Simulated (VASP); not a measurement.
A run of VASP 6.6.1:

INCAR

```
ALGO     = Normal         # electronic algorithm
DIPOL    = 0.5 0.5 0.500
EDIFF    = 1E-6           # SCF threshold, eV
ENCUT    = 400            # plane-wave cutoff, eV
GGA      = PE             # functional
GGA_COMPAT= False        
IDIPOL   = 3            
ISIF     = 2              # what is computed and relaxed
ISMEAR   = 0              # smearing method
IVDW     = 12             # dispersion correction
LASPH    = True           # aspherical terms in the spheres
LCHARG   = False          # write CHGCAR
LDIPOL   = True         
LREAL    = False          # projectors in reciprocal space
LWAVE    = False          # write WAVECAR
NBANDS   = 20             # bands
NELM     = 120            # most SCF steps
NELMDL   = -8           
PREC     = Accurate       # precision mode
SIGMA    = 0.02           # smearing width, eV
```

File KPOINTS:

```
k-points
0
Gamma
  9 9 1
```

Contents of POSCAR:

```
Te2Mo
1.0
    3.7150000000      0.0000000000      0.0000000000
   -1.8575000000      3.2172843751      0.0000000000
    0.0000000000      0.0000000000     32.0000000000
Mo Te
1 2
Direct
    0.0000000000      0.0000000000      0.5000000000
    0.3333333333      0.6666666667      0.5597187500
    0.3333333333      0.6666666667      0.4402812500
```

Potentials or basis: VASP PAW PBE potentials, release 64 (Mo_sv, Te).

Command:

```bash
$ cat potpaw_PBE.64/Mo_sv/POTCAR potpaw_PBE.64/Te/POTCAR > POTCAR
$ mpirun -np 1 vasp_std > vasp.out
```

Hardware: 1 thread of Intel Xeon 8481C (shared host).

Question: Estimate the wall time of this run.

Answer: Run time: 2 min on 1 thread of Intel Xeon 8481C (shared host), peak memory 0.36 GiB. Counts: scf iterations 25, k points 12.
